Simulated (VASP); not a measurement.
Set up this calculation in VASP 6.6.1, as the native input.

| Quantity | Value |
| --- | --- |
| Task | single point |
| Functional | LDA |
| Potentials or basis | VASP PAW LDA potentials, release 64 (Au) |
| Cutoff | 520 eV |
| k mesh | 9 × 9 × 16 |
| Occupations | gaussian, width 0.1 eV |
| Spin | no spin polarisation |
| Dipole correction | no |
| Further INCAR settings | ALGO = Fast; EDIFF = 1e-07; NBANDS = 18; ISYM = 0 |

The structure of Au lies in POSCAR:

```
Au
1.0
    3.9621871412      0.0000000000     -0.0039601457
    0.0000000000      3.9621891203      0.0000000000
   -1.9831699294      0.0000000000      2.1004765436
Au
2
Direct
    0.0000000000      0.0000000000      0.0000000000
    0.5000000000      0.5000000000      0.0000000000
```

The input as run:

INCAR

```
PREC     = Accurate       # precision mode
ENCUT    = 520            # plane-wave cutoff, eV
EDIFF    = 1E-7           # SCF threshold, eV
ISMEAR   = 0              # smearing method
SIGMA    = 0.1            # smearing width, eV
LREAL    = F              # projectors in reciprocal space
LASPH    = T              # aspherical terms in the spheres
NELM     = 60             # most SCF steps
ALGO     = Fast           # electronic algorithm
ISIF     = 2              # what is computed and relaxed
LWAVE    = F              # write WAVECAR
LCHARG   = F              # write CHGCAR
NBANDS   = 18             # bands
ISYM     = 0
```

KPOINTS

```
Automatic mesh
0
Gamma
  9 9 16
```

Potentials or basis: VASP PAW LDA potentials, release 64 (Au).

The run is started by

```sh
$ cat potpaw_LDA.64/Au/POTCAR > POTCAR
$ mpirun -np 1 vasp_std > vasp.out
```

Results of the run:

- Pressure: 1.8 GPa
- Band gap on the k mesh: zero (bands 11 and 12 overlap by 7.14 eV)

Caveat: spin-orbit coupling is left out, which moves the levels of the heavy elements.

It took 5.3 min on 1 thread of Intel Xeon 8481C, on a shared host, peak memory 0.4 GiB.
